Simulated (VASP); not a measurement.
Write the native input for VASP 6.6.1 that does the following.

| Property | Result |
| --- | --- |
| Task | single point |
| Functional | PBE |
| Potentials or basis | VASP PAW PBE potentials, release 64 (Sr_sv, Ti_sv, Te) |
| Cutoff | 500 eV |
| k mesh | 4 × 4 × 2 |
| Occupations | gaussian, width 0.2 eV |
| Spin | no spin polarisation |
| Dipole correction | no |
| Further INCAR settings | ALGO = Normal; EDIFF = 1e-06; NBANDS = 51 |

The structure of SrTiTe3 lies in POSCAR:

```
SrTiTe3
1.0
    5.4479929478      0.0000000000      0.0000000000
    0.0000000000      5.4479929478      0.0000000000
    0.0000000000      0.0000000000     10.8959858956
Sr Ti Te
2 2 6
Direct
    0.5000000000      0.5000000000      0.2500000000
    0.5000000000      0.5000000000      0.7500000000
    0.0000000000      0.0000000000      0.0000000000
    1.0000000000      0.0000000000      0.5000000000
    1.0000000000      0.0000000000      0.2500000000
    0.0000000000      0.0000000000      0.7500000000
    1.0000000000      0.5000000000      0.0000000000
    0.0000000000      0.5000000000      0.5000000000
    0.5000000000      0.0000000000      0.0000000000
    0.5000000000      0.0000000000      0.5000000000
```

These files were run (other wordings do the same):

INCAR

```
SYSTEM = SrTiTe3
  PREC = Accurate
  ENCUT = 500
  EDIFF = 1E-6
  ISMEAR = 0
  SIGMA = 0.2
  LREAL = .False.
  LASPH = .True.
  NELM = 120
  ALGO = Normal
  ISIF = 2
  LWAVE = .False.
  LCHARG = .False.
  GGA = PE
  NBANDS = 51
  GGA_COMPAT = .False.
```

KPOINTS

```
Automatic mesh
0
Gamma
  4 4 2
  0 0 0
```

Potentials or basis: VASP PAW PBE potentials, release 64 (Sr_sv, Ti_sv, Te).

Command:

```console
$ cat potpaw_PBE.64/Sr_sv/POTCAR potpaw_PBE.64/Ti_sv/POTCAR potpaw_PBE.64/Te/POTCAR > POTCAR
$ mpirun -np 1 vasp_std > vasp.out
```

It gave:

- Pressure: -0.3 GPa
- Band gap on the k mesh: zero (bands 40 and 41 overlap by 0.79 eV)

Caveat: spin-orbit coupling is left out, which moves the levels of the heavy elements.

Run time: 4.3 min on 1 thread of Intel(R) Xeon(R) Processor (Emerald Rapids), with other jobs on the host, peak memory 0.45 GiB.
